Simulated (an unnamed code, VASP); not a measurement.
# CsCl: VASP beside the unnamed code

```
Cs Cl
1.0
     4.20565    0.00000    0.00000
     0.00000    4.20565    0.00000
     0.00000    0.00000    4.20565
Cs Cl
1 1
Direct
  0.00000 0.00000 0.00000
  0.50000 0.50000 0.50000
```

Alike in both runs: functional PBE; k mesh 6 × 6 × 6; occupations gaussian, width 0.02 eV; no spin polarisation.

The unnamed code relaxed the structure, and its values are those at the end. VASP's run is a single point on that final structure, the one shown.

|  | VASP | unnamed code |
| --- | --- | --- |
| version | VASP 6.6.1 | unnamed code |
| potentials or method | VASP PAW PBE potentials, release 64 (Cs_sv, Cl), cutoff 500 eV | scalar-relativistic, plane waves, PAW |
| valence electrons in the cell | 16 | 16 |

|  | VASP | unnamed code | unnamed code less VASP |
| --- | --- | --- | --- |
| gap on the k mesh at the Fermi level (eV) | 5.00 | 5.01 | +0.010 |
| least direct gap on the mesh (eV) | 5.00 | 5.01 | +0.010 |
| pressure (GPa) | 0.0 | 0.0 | 0.00 |

Spin-orbit coupling is off throughout.

Time and hardware:

- unnamed code: 0.96 s of wall time on 4 threads of an AMD EPYC 9R45 (Zen 5), started by `dft run input.yaml --threads 4 --pin off --max-ram 9216MiB --backend cpu --events-out ev --progress --plain --runs-dir out`.

Each run was timed once on a host shared with other jobs, which can slow it. The unnamed code's time covers its whole relaxation, of 5 steps. The unnamed code was a development build. These times show the scale of the cost.
